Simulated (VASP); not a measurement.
# Be3ZnSe (R32) in VASP: single point with PBE

Aim: the single point of Be3ZnSe with PBE.

Everything below comes from runs of VASP 6.6.1. Logs are shortened: lines on timing, memory, paths and dates and some standing lists are left out, and cuts for length are marked.

## 1. The cell of the first run

The structure is trigonal, space group R32 (No. 155). Conventional cell: a = 5.724 Å, b = 5.724 Å, c = 8.302 Å, α = 90.00°, β = 90.00°, γ = 120.00°. Be (site symmetry 2) has 1 Se at 2.16 Å and 2 Zn at 2.27 Å and 2 Be at 2.80 Å within 2.9 Å. Within 3.0 Å of Zn (site symmetry 32) lie 6 Be at 2.27 Å. Within 2.9 Å of Se (site symmetry 32) lie 3 Be at 2.16 Å.

The cell was generated, and may not be a known phase.

## 2. Single point, PBE

File INCAR:

```
ALGO = Normal ; EDIFF = 1E-6
ENCUT = 600 ; GGA = PE
GGA_COMPAT = False ; ISIF = 2
ISMEAR = 0 ; LASPH = True
LCHARG = False ; LREAL = False
LWAVE = False ; NBANDS = 20
NELM = 120 ; PREC = Accurate
SIGMA = 0.2
```

File KPOINTS:

```
k-points
0
Gamma
  4 4 4
```

File POSCAR:

```
Be3ZnSe
1.0
    2.8622097418      1.6524975630      2.7674087225
   -2.8622097418      1.6524975630      2.7674087225
    0.0000000000     -3.3049951318      2.7674087190
Be Zn Se
3 1 1
Direct
    0.5000000000      0.1228190459      0.8771809541
    0.1228190459      0.8771809541      0.5000000000
    0.8771809541      0.5000000000      0.1228190459
    0.0000000000      0.0000000000      0.0000000000
    0.5000000000      0.5000000000      0.5000000000
```

Potentials or basis: VASP PAW PBE potentials, release 64 (Be, Zn, Se).

Command:

```sh
$ cat potpaw_PBE.64/Be/POTCAR potpaw_PBE.64/Zn/POTCAR potpaw_PBE.64/Se/POTCAR > POTCAR
$ mpirun -np 1 vasp_std > vasp.out
```

OUTCAR:

```text
EDIFF = 1E-6
   ENCUT = 600
   GGA = PE
   ISIF = 2
   ISMEAR = 0
   LASPH = True
   LREAL = False
   NELM = 120
   PREC = Accurate

 ion  position               nearest neighbor table
   1  0.500  0.123  0.877-   5 2.16   4 2.27   4 2.27
   2  0.123  0.877  0.500-   5 2.16   4 2.27   4 2.27
   3  0.877  0.500  0.123-   5 2.16   4 2.27   4 2.27
   4  0.000  0.000  0.000-   3 2.27   1 2.27   2 2.27   2 2.27   3 2.27   1 2.27
   5  0.500  0.500  0.500-   2 2.16   1 2.16   3 2.16

  LATTYP: Found a trigonal (rhomboedric) cell.
 ALAT       =     4.3106314896
 COS(alpha) =     0.1182385407

  Lattice vectors:

 A1 = (   2.8622097418,   1.6524975630,   2.7674087225)
 A2 = (  -2.8622097418,   1.6524975630,   2.7674087225)
 A3 = (   0.0000000000,  -3.3049951318,   2.7674087190)

Analysis of symmetry for initial positions (statically):
=====================================================================
 Subroutine PRICEL returns:
 Original cell was already a primitive cell.

 Routine SETGRP: Setting up the symmetry group for a
 trigonal (rhombohedral) supercell.

 Subroutine GETGRP returns: Found  6 space group operations
 (whereof  6 operations were pure point group operations)
 out of a pool of 12 trial point group operations.

The static configuration has the point symmetry D_3 .

Analysis of symmetry for dynamics (positions and initial velocities):
=====================================================================
 Subroutine PRICEL returns:
 Original cell was already a primitive cell.

 Routine SETGRP: Setting up the symmetry group for a
 trigonal (rhombohedral) supercell.

 Subroutine GETGRP returns: Found  6 space group operations
 (whereof  6 operations were pure point group operations)
 out of a pool of 12 trial point group operations.

The dynamic configuration has the point symmetry D_3 .

 Subroutine INISYM returns: Found  6 space group operations
 (whereof  6 operations are pure point group operations),
 and found     1 'primitive' translations

----------------------------------------------------------------------------------------

                                     Primitive cell

  volume of cell :      78.5356

  direct lattice vectors                    reciprocal lattice vectors
     2.862209742  1.652497563  2.767408722     0.174690203  0.100857435  0.120449622
    -2.862209742  1.652497563  2.767408722    -0.174690203  0.100857435  0.120449622
     0.000000000 -3.304995132  2.767408719     0.000000000 -0.201714871  0.120449621

  length of vectors
     4.310631490  4.310631490  4.310631490     0.234940419  0.234940419  0.234940419

  position of ions in fractional coordinates (direct lattice)
     0.500000000  0.122819046  0.877180954
     0.122819046  0.877180954  0.500000000
     0.877180954  0.500000000  0.122819046
     0.000000000  0.000000000  0.000000000
     0.500000000  0.500000000  0.500000000

  ion indices of the primitive-cell ions
   primitive index   ion index
                 1           1
                 2           2
                 3           3
                 4           4
                 5           5

----------------------------------------------------------------------------------------

 KPOINTS: k-points

Automatic generation of k-mesh.
 Grid dimensions read from file:
 generate k-points for:    4    4    4

 Generating k-lattice:

  Cartesian coordinates                     Fractional coordinates (reciprocal lattice)
     0.043672551  0.025214359  0.030112405     0.250000000 -0.000000000  0.000000000
    -0.043672551  0.025214359  0.030112405    -0.000000000  0.250000000  0.000000000
     0.000000000 -0.050428718  0.030112405     0.000000000  0.000000000  0.250000000

  Length of vectors
     0.058735105  0.058735105  0.058735105

  Shift w.r.t. Gamma in fractional coordinates (k-lattice)
     0.000000000  0.000000000  0.000000000

 Subroutine IBZKPT returns following result:
 ===========================================

 Found     13 irreducible k-points:

 Following reciprocal coordinates:
            Coordinates               Weight
  0.000000  0.000000  0.000000      1.000000
  0.250000  0.000000  0.000000      6.000000
  0.500000  0.000000  0.000000      3.000000
  0.250000  0.250000  0.000000      6.000000
  0.500000  0.250000  0.000000     12.000000
 -0.250000  0.250000  0.000000      6.000000
  0.500000  0.500000  0.000000      3.000000
  0.250000  0.250000  0.250000      2.000000
  0.500000  0.250000  0.250000      6.000000
 -0.250000  0.250000  0.250000      6.000000
  0.500000  0.500000  0.250000      6.000000
 -0.250000  0.500000  0.250000      6.000000
  0.500000  0.500000  0.500000      1.000000
   k-points           NKPTS =     13   k-points in BZ     NKDIM =     13   number of bands    NBANDS=     20
   number of dos      NEDOS =    301   number of ions     NIONS =      5
   total plane-waves  NPLWV =  46656
   dimension x,y,z NGX =    36 NGY =   36 NGZ =   36
   dimension x,y,z NGXF=    72 NGYF=   72 NGZF=   72
   ions per type =               3   1   1
   NGX,Y,Z   is equivalent  to a cutoff of  13.88, 13.88, 13.88 a.u.
   NGXF,Y,Z  is equivalent  to a cutoff of  27.77, 27.77, 27.77 a.u.
 SYSTEM =  unknown system
   PREC   = accura    normal or accurate (medium, high low for compatibility)
   ISTART =      0    job   : 0-new  1-cont  2-samecut
   ICHARG =      2    charge: 1-file 2-atom 10-const
   ISPIN  =      1    spin polarized calculation?
   LNONCOLLINEAR =      F non collinear calculations
   LSORBIT =      F    spin-orbit coupling
   LASPH  =      T    aspherical Exc in radial PAW
   ENCUT  =  600.0 eV  44.10 Ry    6.64 a.u.   8.61  8.61  8.61*2*pi/ulx,y,z
   NELM   =    120;   NELMIN=  2; NELMDL= -5     # of ELM steps
   EDIFF  = 0.1E-05   stopping-criterion for ELM
   LREAL  =      F    real-space projection
   EDIFFG = 0.1E-04   stopping-criterion for IOM
   NSW    =      0    number of steps for IOM
   IBRION =     -1    ionic relax: 0-MD 1-quasi-New 2-CG
   NFREE  =      0    steps in history (QN), initial steepest desc. (CG)
   ISIF   =      2    stress and relaxation
   ISYM   =      2    0-nonsym 1-usesym 2-fastsym
   POTIM  = 0.5000    time-step for ionic-motion
   TEBEG  =    0.0;   TEEND  =   0.0 temperature during run
   PSTRESS=    0.0 pullay stress
   NELECT =      24.0000    total number of electrons
   NUPDOWN=      -1.0000    fix difference up-down
   EMIN   =  10.00;   EMAX   =-10.00  energy-range for DOS
   EFERMI =   0.00;   METHOD = LEGACY
   ISMEAR =     0;   SIGMA  =   0.20  broadening in eV -4-tet -1-fermi 0-gaus
   EFERMI_NEDOS =   21; number of points for ismear=-14 and -15
   IALGO  =     38    algorithm
   IMIX   =      4    mixing-type and parameters
     AMIX     =   0.40;   BMIX     =  1.00
     AMIX_MAG =   1.60;   BMIX_MAG =  1.00
  volume/ion in A,a.u.               =      15.71       106.00
  Fermi-wavevector in a.u.,A,eV,Ry     =   1.102697  2.083796 16.543885  1.215941
  Thomas-Fermi vector in A             =   2.239144
   LORBIT       =      0    0 simple, 1 ext, 2 COOP (PROOUT), +10 PAW based schemes
   GGA     = PE    functional components
   LHFCALC =     F    Hartree Fock is set to
   AEXX    =    0.0000 exact exchange contribution
   IVDW    =     0    specifies the selected vdW correction
   LEPSILON=     F    determine dielectric tensor
   LRPA    =     F    only Hartree local field effects (RPA)
 non-spin polarized calculation
 Gauss-broadening in eV      SIGMA  =   0.20
  energy-cutoff  :      600.00
  volume of cell :       78.54
 maximum number of plane-waves:      2651
 NGX is ok and might be reduce to    36

 number of electron      24.0000007 magnetization

 Free energy of the ion-electron system (eV)
  ---------------------------------------------------
  ext. energy  EPLUGINS =         0.00000000
  ---------------------------------------------------
  free energy    TOTEN  =       -13.10695301 eV

  energy without entropy =      -13.05996708  energy(sigma->0) =      -13.08346004

 E-fermi :   3.2978     XC(G=0):  -9.5572

 val. band max:        3.2223478542   @ k =   0.5000   0.0000   0.0000
 cond. band min:       3.3326901649   @ k =   0.2500   0.0000   0.0000
 fundamental gap:      0.1103423107
 Fermi energy:         3.2977568103

 k-point     1 :       0.0000    0.0000    0.0000
  band No.  band energies     occupation
      1     -10.8005      2.00000
      2      -4.2916      2.00000
      3      -4.2916      2.00000
      4      -4.1451      2.00000
      5      -4.1451      2.00000
      6      -4.0419      2.00000
[... 12 lines left out ...]
     19       9.6858      0.00000
     20       9.7018      0.00000

 k-point     2 :       0.2500    0.0000    0.0000
  band No.  band energies     occupation
      1     -10.6940      2.00000
      2      -4.2958      2.00000
      3      -4.2881      2.00000
      4      -4.1684      2.00000
      5      -4.1539      2.00000
      6      -4.0493      2.00000
[... 12 lines left out ...]
     19       9.9632      0.00000
     20      10.2616      0.00000

 k-point     3 :       0.5000    0.0000    0.0000
  band No.  band energies     occupation
      1     -10.5788      2.00000
      2      -4.4506      2.00000
      3      -4.2886      2.00000
      4      -4.1807      2.00000
      5      -4.1672      2.00000
      6      -4.0558      2.00000
[... 12 lines left out ...]
     19       9.9760      0.00000
     20      11.5081      0.00000

 k-point     4 :       0.2500    0.2500    0.0000
  band No.  band energies     occupation
      1     -10.6073      2.00000
      2      -4.2807      2.00000
      3      -4.2545      2.00000
      4      -4.1908      2.00000
      5      -4.1513      2.00000
      6      -4.0601      2.00000
[... 176 lines left out ...]
 k-point    12 :      -0.2500    0.5000    0.2500
  band No.  band energies     occupation
      1     -10.4153      2.00000
      2      -4.2562      2.00000
      3      -4.2437      2.00000
      4      -4.1956      2.00000
      5      -4.1317      2.00000
      6      -4.0997      2.00000
[... 12 lines left out ...]
     19       9.7359      0.00000
     20      10.6459      0.00000

 k-point    13 :       0.5000    0.5000    0.5000
  band No.  band energies     occupation
      1     -10.2509      2.00000
      2      -4.2899      2.00000
      3      -4.2899      2.00000
      4      -4.1912      2.00000
      5      -4.1912      2.00000
      6      -4.1813      2.00000
[... 12 lines left out ...]
     19      11.2127      0.00000
     20      11.9767      0.00000

------------------------ aborting loop because EDIFF is reached ----------------------------------------

  FORCE on cell =-STRESS in cart. coord.  units (eV):
  Direction    XX          YY          ZZ          XY          YZ          ZX
  --------------------------------------------------------------------------------------
  -------------------------------------------------------------------------------------
  Total        0.0705579      0.0705579      0.2392719      0.0000000     -0.0000000      0.0000000
  in kB        1.4394271      1.4394271      4.8812993      0.0000000     -0.0000000      0.0000000
  external PRESSURE =       2.5867178 kB  Pullay stress =       0.0000000 kB

 VOLUME and BASIS-vectors are now :
 -----------------------------------------------------------------------------
  energy-cutoff  :      600.00
  volume of cell :       78.54
      direct lattice vectors                 reciprocal lattice vectors
     2.862209742  1.652497563  2.767408722     0.174690203  0.100857435  0.120449622
    -2.862209742  1.652497563  2.767408722    -0.174690203  0.100857435  0.120449622
     0.000000000 -3.304995132  2.767408719     0.000000000 -0.201714871  0.120449621

 POSITION                                       TOTAL-FORCE (eV/Angst)
 -----------------------------------------------------------------------------------
      1.07957     -1.86987      4.15111         0.002173     -0.003764     -0.000000
     -2.15914     -0.00000      4.15111        -0.004346      0.000000     -0.000000
      1.07957      1.86987      4.15111         0.002173      0.003764      0.000000
      0.00000      0.00000      0.00000        -0.000000      0.000000      0.000000
      0.00000     -0.00000      4.15111        -0.000000      0.000000      0.000000
 -----------------------------------------------------------------------------------
    total drift:                                0.000000     -0.000000     -0.000000

  FREE ENERGIE OF THE ION-ELECTRON SYSTEM (eV)
  ---------------------------------------------------
  free  energy   TOTEN  =       -13.1069530094 eV

  energy  without entropy=      -13.0599670776  energy(sigma->0) =      -13.08346004
```

It took 29 s on 1 thread of Intel Xeon 8481C, shared host; peak memory 0.21 GiB.

Results:

| Item | Value |
| --- | --- |
| Free energy | -13.1070 eV |
| Pressure | 0.3 GPa |
| Largest force | 0.004 eV/Å |
| Band gap on the k mesh | zero (bands 12 and 13 overlap by 2.42 eV) |

Forces on the atoms (eV/Å):
```
Be   0.002 -0.004  0.000
Be  -0.004  0.000  0.000
Be   0.002  0.004  0.000
Zn   0.000  0.000  0.000
Se   0.000  0.000  0.000
```

Caveat: the k points lie up to 0.37 Å⁻¹ apart, too coarse for converged energies and pressures of a metal.

The gap in the log of VASP goes by the Fermi energy; the results here count the filled bands.